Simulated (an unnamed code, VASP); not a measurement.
## One calculation of BP, two programs

File INCAR:

```
PREC = Accurate ; ENCUT = 500
EDIFF = 1E-6 ; ISMEAR = 0
SIGMA = 0.01 ; LREAL = F
LASPH = T ; NELM = 120
ALGO = Normal ; ISIF = 2
LWAVE = F ; LCHARG = F
GGA = PE ; NBANDS = 11
GGA_COMPAT = F
```

KPOINTS

```
regular mesh
0
Gamma
  5 5 5
```

Contents of POSCAR:

```
BP
1.0
    0.0000000000      2.2690000000      2.2690000000
    2.2690000000      0.0000000000      2.2690000000
    2.2690000000      2.2690000000      0.0000000000
B P
1 1
Direct
    0.0027277299      0.0064483235     -0.0101424458
    0.2490480086      0.2477495024      0.2535397654
```

Input for the unnamed code:

```yaml
crystal:
  lattice:
    - [0.0, 2.269, 2.269]
    - [2.269, 0.0, 2.269]
    - [2.269, 2.269, 0.0]
  atoms:
    - { symbol: B, position: [0.0027277299023075697, 0.006448323530331019, -0.0101424457791949] }
    - { symbol: P, position: [0.2490480085863701, 0.24774950241992835, 0.25353976537537226] }
basis:
  ecutwfc: 476.19925930478996
  xc_grid: 1
kpoints:
  mp_grid:
    grid: [5, 5, 5]
hamiltonian:
  xc: pbe
scf:
  max_iter: 60
  occupations:
    method: fixed
output:
  forces: true
```

Alike in both runs: task single point; functional PBE; k mesh 5 × 5 × 5; no spin polarisation.

```csv
,VASP,unnamed code
version,VASP 6.6.1,unnamed code
potentials or method,"VASP PAW PBE potentials, release 64 (B, P), cutoff 500 eV","plane waves, PAW"
occupations,"gaussian, width 0.01 eV",fixed
valence electrons in the cell,8,8
```

```tsv
	VASP	unnamed code	unnamed code less VASP
rms of the force components (eV/Å)	0.441	0.442	+0.0016
```

Atom by atom the forces differ by 0.002 eV/Å (rms over components).

The k mesh is coarse, so the values compare programs but aren't converged.
